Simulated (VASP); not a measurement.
Wanted: the native input for a VASP 6.6.1 run.

* Task: single point
* Functional: PBE
* Potentials or basis: VASP PAW PBE potentials, release 64 (Li_sv)
* Cutoff: 520 eV
* k mesh: 17 × 17 × 17
* Occupations: fermi-dirac, width 0.08 eV
* Spin: no spin polarisation
* Dipole correction: no
* Further INCAR settings: ALGO = Normal; EDIFF = 1e-06; NBANDS = 8

The structure of Li lies in POSCAR:

```
Li
1.0
    0.0000000000      2.1247828063      2.1247828063
    2.1247828063      0.0000000000      2.1247828063
    2.1247828063      2.1247828063      0.0000000000
Li
1
Direct
    0.0000000000      0.0000000000      0.0000000000
```

This cell differs from its parent crystal: volume scaled by 0.95.

One way to write it, as run:

INCAR

```
SYSTEM = Li
ALGO = Normal
EDIFF = 1E-6
ENCUT = 520
GGA = PE
ISIF = 2
ISMEAR = -1
LASPH = .TRUE.
LCHARG = .FALSE.
LREAL = .FALSE.
LWAVE = .FALSE.
NBANDS = 8
NELM = 60
PREC = Accurate
SIGMA = 0.08
```

KPOINTS

```
k-points
0
G
  17 17 17
  0 0 0
```

Potentials or basis: VASP PAW PBE potentials, release 64 (Li_sv).

Launch:

```bash
$ cat potpaw_PBE.64/Li_sv/POTCAR > POTCAR
$ mpirun -np 1 vasp_std > vasp.out
```

Wall time 6.2 s on 1 thread of Intel(R) Xeon(R) 6975P-C (Granite Rapids), with other jobs on the host, peak memory 0.14 GiB.
